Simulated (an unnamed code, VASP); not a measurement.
## SrCaLaBiO6 in VASP and in the unnamed code

The input INCAR:

```
SYSTEM = SrCaLaBiO6
ALGO = Normal ; EDIFF = 1E-8
ENCUT = 520 ; GGA = PE
ISIF = 2 ; ISMEAR = -1
LASPH = .True. ; LCHARG = .False.
LEFG = .True. ; LREAL = Auto
LWAVE = .False. ; NBANDS = 98
NELM = 80 ; PREC = Accurate
SIGMA = 0.02
```

The input KPOINTS:

```
k-points
0
Gamma
  4 4 3
  0 0 0
```

POSCAR

```
SrCaLaBiO6
1.0
    5.9770581500      0.0000000000      0.0000000000
    0.0000000000      5.9770581500      0.0000000000
    0.0000000000      0.0000000000      8.6365526100
Sr Ca La Bi O
2 2 2 2 12
Direct
    0.5000000000      0.0000000000      0.2500000000
    0.0000000000      0.5000000000      0.7500000000
    0.0000000000      0.0000000000      0.5000000000
    0.5000000000      0.5000000000      0.0000000000
    0.0000000000      0.5000000000      0.2500000000
    0.5000000000      0.0000000000      0.7500000000
    0.0000000000      0.0000000000      0.0000000000
    0.5000000000      0.5000000000      0.5000000000
    0.0000000000      0.0000000000      0.2436424300
    0.5000000000      0.5000000000      0.2563575700
    0.0000000000      0.0000000000      0.7563575700
    0.5000000000      0.5000000000      0.7436424300
    0.3200068300      0.1570179000      0.9866228900
    0.6799931700      0.8429821000      0.9866228900
    0.8429821000      0.3200068300      0.0133771100
    0.1570179000      0.6799931700      0.0133771100
    0.8200068300      0.3429821000      0.4866228900
    0.1799931700      0.6570179000      0.4866228900
    0.3429821000      0.1799931700      0.5133771100
    0.6570179000      0.8200068300      0.5133771100
```

Input for the unnamed code:

```yaml
crystal:
  lattice:
    - [5.97705815, 0.0, 0.0]
    - [0.0, 5.97705815, 0.0]
    - [0.0, 0.0, 8.63655261]
  atoms:
    - { symbol: Sr, position: [0.5, 0.0, 0.25] }
    - { symbol: Sr, position: [0.0, 0.5, 0.75] }
    - { symbol: Ca, position: [0.0, 0.0, 0.5] }
    - { symbol: Ca, position: [0.5, 0.5, 0.0] }
    - { symbol: La, position: [0.0, 0.5, 0.25] }
    - { symbol: La, position: [0.5, 0.0, 0.75] }
    - { symbol: Bi, position: [0.0, 0.0, 0.0] }
    - { symbol: Bi, position: [0.5, 0.5, 0.5] }
    - { symbol: O, position: [0.0, 0.0, 0.24364243] }
    - { symbol: O, position: [0.5, 0.5, 0.25635757] }
    - { symbol: O, position: [0.0, 0.0, 0.75635757] }
    - { symbol: O, position: [0.5, 0.5, 0.74364243] }
    - { symbol: O, position: [0.32000683, 0.1570179, 0.98662289] }
    - { symbol: O, position: [0.67999317, 0.8429821, 0.98662289] }
    - { symbol: O, position: [0.8429821, 0.32000683, 0.01337711] }
    - { symbol: O, position: [0.1570179, 0.67999317, 0.01337711] }
    - { symbol: O, position: [0.82000683, 0.3429821, 0.48662289] }
    - { symbol: O, position: [0.17999317, 0.6570179, 0.48662289] }
    - { symbol: O, position: [0.3429821, 0.17999317, 0.51337711] }
    - { symbol: O, position: [0.6570179, 0.82000683, 0.51337711] }
kpoints:
  mp_grid: { grid: [4, 4, 3] }
scf:
  occupations: { method: fermi_dirac, width: 0.02 }
hamiltonian:
  xc: pbe
  pseudopotentials: { kind: paw }
output:
  forces: true
  stress: true
  populations: true
  efg:
    quadrupole_moments_barn: { Sr: 0.305, Ca: -0.0408, La: 0.206, Bi: -0.516, O: -0.02558 }
    contact_densities: true
```

Alike in both runs: task electric field gradients; functional PBE; k mesh 4 × 4 × 3; occupations fermi-dirac, width 0.02 eV; no spin polarisation.

|  | VASP | unnamed code |
| --- | --- | --- |
| version | VASP 6.6.1 | unnamed code |
| potentials or method | VASP PAW PBE potentials, release 64 (Sr_sv, Ca_sv, La, Bi_d, O) | plane-wave PAW, scalar-relativistic |
| plane-wave cutoff (eV) | 520 | 420 |
| valence electrons in the cell | 164 | 164 |

|  | VASP | unnamed code | unnamed code less VASP |
| --- | --- | --- | --- |
| gap on the k mesh at the Fermi level (eV) | 2.04 | 2.06 | +0.023 |
| pressure (GPa) | -0.9 | -1.2 | -0.33 |
| traceless stress, the component that is largest in VASP (GPa) | -0.23 | -0.30 | -0.069 |
| rms of the force components (eV/Å) | 0.065 | 0.073 | +0.0081 |
| size of Vzz on the site where it differs most (V/Å²) | 318.0 | 323.6 | +5.63 |

Atom by atom the forces differ by 0.013 eV/Å (rms over components). With one functional, cell and mesh, what is left measures potentials, basis and numerics.

Neither program's run includes spin-orbit coupling.

Time and hardware:

|  | VASP | unnamed code |
| --- | --- | --- |
| wall time | not given | 58 s |
| run on | 1 core | 2 threads |
| processor | Intel Xeon (Emerald Rapids) | Arm Neoverse N1 |
| launch command | `mpirun -np 1 vasp_std > vasp.out` | `dft run input.yaml --threads 2 --pin off --max-ram 5120MiB --backend cpu --events-out ev --progress --plain --runs-dir out` |

Each run was timed once on a host shared with other jobs, which can slow it. A time includes anything else that the run computed. The unnamed code was a development build.
